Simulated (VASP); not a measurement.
Set up this calculation in VASP 6.6.1, as the native input.

* Task: single point
* Functional: PBE
* Potentials or basis: VASP PAW PBE potentials, release 64 (Hf_pv, Ge_d)
* Cutoff: 500 eV
* k mesh: 5 × 5 × 5
* Occupations: fermi-dirac, width 0.03 eV
* Spin: no spin polarisation
* Dipole correction: no
* Further INCAR settings: ALGO = Normal; EDIFF = 1e-06; NBANDS = 19

The structure of HfGe lies in POSCAR:

```
HfGe
1.0
    3.9335093900      0.0000000000      0.0000000000
   -1.9667546900      3.4065190500      0.0000000000
    0.0000000000      0.0000000000      3.5096193900
Hf Ge
1 1
Direct
    0.0000000000      0.0000000000      0.5000000000
    0.3333333300      0.6666666700      0.5000000000
```

These files were run (other wordings do the same):

INCAR

```
PREC = Accurate
ENCUT = 500
EDIFF = 1E-6
ISMEAR = -1
SIGMA = 0.03
LREAL = False
LASPH = True
NELM = 120
ALGO = Normal
ISIF = 2
LWAVE = False
LCHARG = False
GGA = PE
NBANDS = 19
GGA_COMPAT = False
```

KPOINTS

```
regular mesh
0
Gamma
  5 5 5
```

Potentials or basis: VASP PAW PBE potentials, release 64 (Hf_pv, Ge_d).

The run is started by

```console
$ cat potpaw_PBE.64/Hf_pv/POTCAR potpaw_PBE.64/Ge_d/POTCAR > POTCAR
$ mpirun -np 1 vasp_std > vasp.out
```

It gave:

- Pressure: 37.6 GPa
- Band gap on the k mesh: 0.04 eV (least direct gap 0.35 eV)

Caveat: the stress differs along the axes, from -10 to 61 GPa; spin-orbit coupling is left out, which moves the levels of the heavy elements.

It took 11 s on 1 thread of Intel Xeon 8481C, with other jobs on the host, peak memory 0.17 GiB.
